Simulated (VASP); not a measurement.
A run of VASP 6.6.1 is set up as follows.

Contents of INCAR:

```
SYSTEM = Na
  PREC = Accurate
  ENCUT = 500
  EDIFF = 1E-7
  ISMEAR = -1
  SIGMA = 0.1
  LREAL = .FALSE.
  LASPH = .TRUE.
  NELM = 120
  ALGO = Normal
  ISIF = 3
  LWAVE = .FALSE.
  LCHARG = .FALSE.
  GGA = CA
  IBRION = 2
  NSW = 80
  EDIFFG = -0.03
  GGA_COMPAT = .FALSE.
  NELMIN = 4
```

Contents of KPOINTS:

```
regular mesh
0
G
  5 5 5
  0 0 0
```

Contents of POSCAR:

```
Na
1.0
    5.1126758506      0.0000000000      0.0000000000
    0.0000000000      5.1126758506      0.0000000000
    0.0000000000      0.0000000000      5.1126758506
Na
4
Direct
    0.0000000000      0.0000000000      0.0000000000
    0.0000000000      0.5000000000      0.5000000000
    0.5000000000      0.0000000000      0.5000000000
    0.5000000000      0.5000000000      0.0000000000
```

Potentials or basis: VASP PAW LDA potentials, release 64 (Na_pv).

Launch:

```sh
$ cat potpaw_LDA.64/Na_pv/POTCAR > POTCAR
$ mpirun -np 1 vasp_std > vasp.out
```

Q: What does it give for the band gap on the k mesh?

A: Zero (bands 14 and 15 overlap by 2.38 eV).

Final structure:
```
Na
1.0
     5.11268    0.00000    0.00000
     0.00000    5.11268    0.00000
     0.00000    0.00000    5.11268
Na
4
Cartesian
  0.0000 0.0000 0.0000
  0.0000 2.5563 2.5563
  2.5563 0.0000 2.5563
  2.5563 2.5563 0.0000
```

Caveat: the relaxation stopped at its first step, so nothing moved.

Cost: the LDA cell relaxation behind this (4 atoms in its input) needed 15 s (wall time) on one MPI rank of Intel Xeon 8481C. The host was shared with other jobs, which can slow a run.
